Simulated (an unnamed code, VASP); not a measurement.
# One calculation of Ti2In, two programs

```
Ti In
1.0
     0.00000    3.80953    3.80953
     3.80953    0.00000    3.80953
     3.80953    3.80953    0.00000
Ti In
4 2
Direct
  0.12500 0.12500 0.62500
  0.12500 0.62500 0.12500
  0.12500 0.12500 0.12500
  0.62500 0.12500 0.12500
  0.75000 0.75000 0.75000
  0.50000 0.50000 0.50000
```

Change from the starting cell: species swapped into the TaCr2 type (Fd-3m, No. 227).

Alike in both runs: task single point; functional PBE; k mesh 4 × 4 × 4; occupations gaussian, width 0.1 eV; collinear spin.

```csv
,VASP,unnamed code
version,VASP 6.6.1,unnamed code
potentials or method,"VASP PAW PBE potentials, release 64 (Ti_sv, In_d)","scalar-relativistic, plane waves, PAW"
plane-wave cutoff (eV),550,420
valence electrons in the cell,74,74
```

|  | VASP | unnamed code | unnamed code less VASP |
| --- | --- | --- | --- |
| gap on the k mesh at the Fermi level (eV) | none | none | - |
| pressure (GPa) | 3.4 | 3.5 | +0.14 |
| net moment per atom (μB) | 0.30 | 0.30 | +0.001 |
| size of the moment on the site where the two differ most (μB) | 0.35 | 0.34 | -0.008 |

Site moments also hang on the region over which each program counts them. A gap of «none» marks a metal or a gap that the smearing closes.

Cost of the runs:

|  | VASP | unnamed code |
| --- | --- | --- |
| wall time | not given | 5.2 s |
| run on | 4 cores (one MPI rank each) | 1 thread |
| processor | AMD EPYC 9R45 (Zen 5) | Intel Xeon 6975P-C (Granite Rapids) |
| launch command | `mpirun -np 4 vasp_std > vasp.out` | `dft run input.yaml --threads 1 --pin off --max-ram 2560MiB --backend cpu --events-out ev --progress --plain --runs-dir out` |

Each run was timed once on a host shared with other jobs, which can slow it. A time includes anything else that the run computed. The unnamed code was a development build.
